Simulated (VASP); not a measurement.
# ZnS (F-43m) in VASP: a series of runs, part 2 of 2

VASP 6.6.1.

## Step 4: Single point, PBE

INCAR

```
SYSTEM = ZnS
PREC     = Accurate       ! precision mode
ENCUT    = 500            ! plane-wave cutoff, eV
EDIFF    = 1E-6           ! SCF threshold, eV
ISMEAR   = 0              ! smearing method
SIGMA    = 0.02           ! smearing width, eV
LREAL    = .False.        ! projectors in reciprocal space
LASPH    = .True.         ! aspherical terms in the spheres
NELM     = 120            ! most SCF steps
ALGO     = Normal         ! electronic algorithm
ISIF     = 2              ! what is computed and relaxed
LWAVE    = .False.        ! write WAVECAR
LCHARG   = .True.         ! write CHGCAR
GGA      = PE             ! functional
LELF     = .True.         ! ELF
LVHAR    = .True.       
NBANDS   = 16             ! bands
GGA_COMPAT= .False.
```

KPOINTS

```
regular mesh
0
Gamma
  4 4 4
  0 0 0
```

POSCAR

```
ZnS
1.0
    0.0000000000      2.7020000000      2.7020000000
    2.7020000000      0.0000000000      2.7020000000
    2.7020000000      2.7020000000      0.0000000000
Zn S
1 1
Direct
    0.2500000000      0.2500000000      0.2500000000
    0.0000000000      0.0000000000      0.0000000000
```

Potentials or basis: VASP PAW PBE potentials, release 64 (Zn, S).

Run with:

```bash
> cat potpaw_PBE.64/Zn/POTCAR potpaw_PBE.64/S/POTCAR > POTCAR
> mpirun -np 1 vasp_std > vasp.out
```

OUTCAR:

```text
SYSTEM = ZnS
   PREC = Accurate
   ENCUT = 500
   EDIFF = 1E-6
   ISMEAR = 0
   LREAL = .False.
   LASPH = .True.
   NELM = 120
   ISIF = 2
   GGA = PE

 ion  position               nearest neighbor table
   1  0.250  0.250  0.250-   2 2.34   2 2.34   2 2.34   2 2.34
   2  0.000  0.000  0.000-   1 2.34   1 2.34   1 2.34   1 2.34

  LATTYP: Found a face centered cubic cell.
 ALAT       =     5.4040000000

  Lattice vectors:

 A1 = (   0.0000000000,   2.7020000000,   2.7020000000)
 A2 = (   2.7020000000,   0.0000000000,   2.7020000000)
 A3 = (   2.7020000000,   2.7020000000,   0.0000000000)

Analysis of symmetry for initial positions (statically):
=====================================================================
 Subroutine PRICEL returns:
 Original cell was already a primitive cell.

 Routine SETGRP: Setting up the symmetry group for a
 face centered cubic supercell.

 Subroutine GETGRP returns: Found 24 space group operations
 (whereof 24 operations were pure point group operations)
 out of a pool of 48 trial point group operations.

The static configuration has the point symmetry T_d .

Analysis of symmetry for dynamics (positions and initial velocities):
=====================================================================
 Subroutine PRICEL returns:
 Original cell was already a primitive cell.

 Routine SETGRP: Setting up the symmetry group for a
 face centered cubic supercell.

 Subroutine GETGRP returns: Found 24 space group operations
 (whereof 24 operations were pure point group operations)
 out of a pool of 48 trial point group operations.

The dynamic configuration has the point symmetry T_d .

 Subroutine INISYM returns: Found 24 space group operations
 (whereof 24 operations are pure point group operations),
 and found     1 'primitive' translations

----------------------------------------------------------------------------------------

                                     Primitive cell

  volume of cell :      39.4535

  direct lattice vectors                    reciprocal lattice vectors
     0.000000000  2.702000000  2.702000000    -0.185048113  0.185048113  0.185048113
     2.702000000  0.000000000  2.702000000     0.185048113 -0.185048113  0.185048113
     2.702000000  2.702000000  0.000000000     0.185048113  0.185048113 -0.185048113

  length of vectors
     3.821205046  3.821205046  3.821205046     0.320512733  0.320512733  0.320512733

  position of ions in fractional coordinates (direct lattice)
     0.250000000  0.250000000  0.250000000
     0.000000000  0.000000000  0.000000000

  ion indices of the primitive-cell ions
   primitive index   ion index
                 1           1
                 2           2

----------------------------------------------------------------------------------------

 KPOINTS: regular mesh

Automatic generation of k-mesh.
 Grid dimensions read from file:
 generate k-points for:    4    4    4

 Generating k-lattice:

  Cartesian coordinates                     Fractional coordinates (reciprocal lattice)
    -0.046262028  0.046262028  0.046262028     0.250000000  0.000000000  0.000000000
     0.046262028 -0.046262028  0.046262028     0.000000000  0.250000000  0.000000000
     0.046262028  0.046262028 -0.046262028     0.000000000  0.000000000  0.250000000

  Length of vectors
     0.080128183  0.080128183  0.080128183

  Shift w.r.t. Gamma in fractional coordinates (k-lattice)
     0.000000000  0.000000000  0.000000000

 Subroutine IBZKPT returns following result:
 ===========================================

 Found      8 irreducible k-points:

 Following reciprocal coordinates:
            Coordinates               Weight
  0.000000  0.000000  0.000000      1.000000
  0.250000  0.000000  0.000000      8.000000
  0.500000  0.000000  0.000000      4.000000
  0.250000  0.250000  0.000000      6.000000
  0.500000  0.250000  0.000000     24.000000
 -0.250000  0.250000  0.000000     12.000000
  0.500000  0.500000  0.000000      3.000000
 -0.250000  0.500000  0.250000      6.000000
   k-points           NKPTS =      8   k-points in BZ     NKDIM =      8   number of bands    NBANDS=     16
   number of dos      NEDOS =    301   number of ions     NIONS =      2
   total plane-waves  NPLWV =  21952
   dimension x,y,z NGX =    28 NGY =   28 NGZ =   28
   dimension x,y,z NGXF=    56 NGYF=   56 NGZF=   56
   ions per type =               1   1
   NGX,Y,Z   is equivalent  to a cutoff of  12.18, 12.18, 12.18 a.u.
   NGXF,Y,Z  is equivalent  to a cutoff of  24.36, 24.36, 24.36 a.u.
 SYSTEM =  ZnS
   PREC   = accura    normal or accurate (medium, high low for compatibility)
   ISTART =      0    job   : 0-new  1-cont  2-samecut
   ICHARG =      2    charge: 1-file 2-atom 10-const
   ISPIN  =      1    spin polarized calculation?
   LNONCOLLINEAR =      F non collinear calculations
   LSORBIT =      F    spin-orbit coupling
   LASPH  =      T    aspherical Exc in radial PAW
   ENCUT  =  500.0 eV  36.75 Ry    6.06 a.u.   6.97  6.97  6.97*2*pi/ulx,y,z
   NELM   =    120;   NELMIN=  2; NELMDL= -5     # of ELM steps
   EDIFF  = 0.1E-05   stopping-criterion for ELM
   LREAL  =      F    real-space projection
   EDIFFG = 0.1E-04   stopping-criterion for IOM
   NSW    =      0    number of steps for IOM
   IBRION =     -1    ionic relax: 0-MD 1-quasi-New 2-CG
   NFREE  =      0    steps in history (QN), initial steepest desc. (CG)
   ISIF   =      2    stress and relaxation
   ISYM   =      2    0-nonsym 1-usesym 2-fastsym
   POTIM  = 0.5000    time-step for ionic-motion
   TEBEG  =    0.0;   TEEND  =   0.0 temperature during run
   PSTRESS=    0.0 pullay stress
   NELECT =      18.0000    total number of electrons
   NUPDOWN=      -1.0000    fix difference up-down
   EMIN   =  10.00;   EMAX   =-10.00  energy-range for DOS
   EFERMI =   0.00;   METHOD = LEGACY
   ISMEAR =     0;   SIGMA  =   0.02  broadening in eV -4-tet -1-fermi 0-gaus
   EFERMI_NEDOS =   21; number of points for ismear=-14 and -15
   IALGO  =     38    algorithm
   IMIX   =      4    mixing-type and parameters
     AMIX     =   0.40;   BMIX     =  1.00
     AMIX_MAG =   1.60;   BMIX_MAG =  1.00
  volume/ion in A,a.u.               =      19.73       133.12
  Fermi-wavevector in a.u.,A,eV,Ry     =   1.260290  2.381602 21.610537  1.588330
  Thomas-Fermi vector in A             =   2.393807
   LORBIT       =      0    0 simple, 1 ext, 2 COOP (PROOUT), +10 PAW based schemes
   GGA     = PE    functional components
   LHFCALC =     F    Hartree Fock is set to
   AEXX    =    0.0000 exact exchange contribution
   IVDW    =     0    specifies the selected vdW correction
   LEPSILON=     F    determine dielectric tensor
   LRPA    =     F    only Hartree local field effects (RPA)
 non-spin polarized calculation
 Gauss-broadening in eV      SIGMA  =   0.02
  energy-cutoff  :      500.00
  volume of cell :       39.45
 maximum number of plane-waves:      1008
   NGX = 13   NGY = 13   NGZ = 13

 number of electron      18.0000000 magnetization

 Free energy of the ion-electron system (eV)
  ---------------------------------------------------
  ext. energy  EPLUGINS =         0.00000000
  ---------------------------------------------------
  free energy    TOTEN  =        -6.80020035 eV

  energy without entropy =       -6.80020035  energy(sigma->0) =       -6.80020035

 E-fermi :   2.3030     XC(G=0):  -9.6196

 val. band max:        2.1325337864   @ k =   0.0000   0.0000   0.0000
 cond. band min:       4.2367662299   @ k =   0.0000   0.0000   0.0000
 fundamental gap:      2.1042324435
 Fermi energy:         2.3030327007

 k-point     1 :       0.0000    0.0000    0.0000
  band No.  band energies     occupation
      1     -11.0066      2.00000
      2      -4.2287      2.00000
      3      -4.2287      2.00000
      4      -4.2287      2.00000
      5      -3.7336      2.00000
      6      -3.7336      2.00000
[... 8 lines left out ...]
     15      13.8829      0.00000
     16      13.9909      0.00000
[... 115 lines left out ...]
 k-point     8 :      -0.2500    0.5000    0.2500
  band No.  band energies     occupation
      1      -9.7575      2.00000
      2      -4.0960      2.00000
      3      -3.9483      2.00000
      4      -3.7910      2.00000
      5      -3.7705      2.00000
      6      -3.3321      2.00000
[... 8 lines left out ...]
     15      16.0509      0.00000
     16      17.0067      0.00000

------------------------ aborting loop because EDIFF is reached ----------------------------------------

  FORCE on cell =-STRESS in cart. coord.  units (eV):
  Direction    XX          YY          ZZ          XY          YZ          ZX
  --------------------------------------------------------------------------------------
  -------------------------------------------------------------------------------------
  Total        0.5052482      0.5052482      0.5052482     -0.0000000     -0.0000000      0.0000000
  in kB       20.5177314     20.5177314     20.5177314     -0.0000000     -0.0000000      0.0000000
  external PRESSURE =      20.5177314 kB  Pullay stress =       0.0000000 kB

 VOLUME and BASIS-vectors are now :
 -----------------------------------------------------------------------------
  energy-cutoff  :      500.00
  volume of cell :       39.45
      direct lattice vectors                 reciprocal lattice vectors
     0.000000000  2.702000000  2.702000000    -0.185048113  0.185048113  0.185048113
     2.702000000  0.000000000  2.702000000     0.185048113 -0.185048113  0.185048113
     2.702000000  2.702000000  0.000000000     0.185048113  0.185048113 -0.185048113

 POSITION                                       TOTAL-FORCE (eV/Angst)
 -----------------------------------------------------------------------------------
      1.35100      1.35100      1.35100        -0.000000      0.000000     -0.000000
      0.00000      0.00000      0.00000         0.000000     -0.000000      0.000000
 -----------------------------------------------------------------------------------
    total drift:                               -0.000000     -0.000000     -0.000000

  FREE ENERGIE OF THE ION-ELECTRON SYSTEM (eV)
  ---------------------------------------------------
  free  energy   TOTEN  =        -6.8002003501 eV

  energy  without entropy=       -6.8002003501  energy(sigma->0) =       -6.80020035
```

It took 4 s on 1 thread of Intel Xeon 8481C, shared host; peak memory 0.15 GiB.

What came out:

```
Free energy            : -6.8002 eV
Pressure               : 2.1 GPa
Band gap on the k mesh : 2.10 eV
```

Levels at points of the mesh, in eV from the valence-band top:
```csv
k point,band 6,band 7,band 8,band 9,band 10,band 11,band 12,band 13
"(0.00, 0.00, 0.00)",-5.87,0.00,0.00,0.00,2.10,6.38,6.38,6.38
"(0.50, 0.00, 0.00)",-5.66,-5.30,-0.87,-0.87,3.30,6.91,6.91,8.87
"(0.50, 0.50, 0.00)",-5.65,-4.57,-2.22,-2.22,3.39,4.06,10.98,11.96
```

Caveat: the k points lie up to 0.50 Å⁻¹ apart.

## Step 5: Summary

| k mesh | gap on the mesh (eV) | pressure (GPa) |
| --- | --- | --- |
| 8 × 8 × 8 | 2.11 | 1.8 |
| 14 × 14 × 14 | 2.11 | 1.8 |
| 4 × 4 × 4 | 2.10 | 2.1 |

Alike in all rows: task single point; level PBE; potentials or basis VASP PAW PBE potentials, release 64 (Zn, S); no spin polarisation; cell as given; cutoff (eV) 500; smearing gaussian 0.02 eV.

Caveats: some runs use coarse meshes.

Total energies depend on the potentials used, so only differences within one code and one set of settings carry meaning.
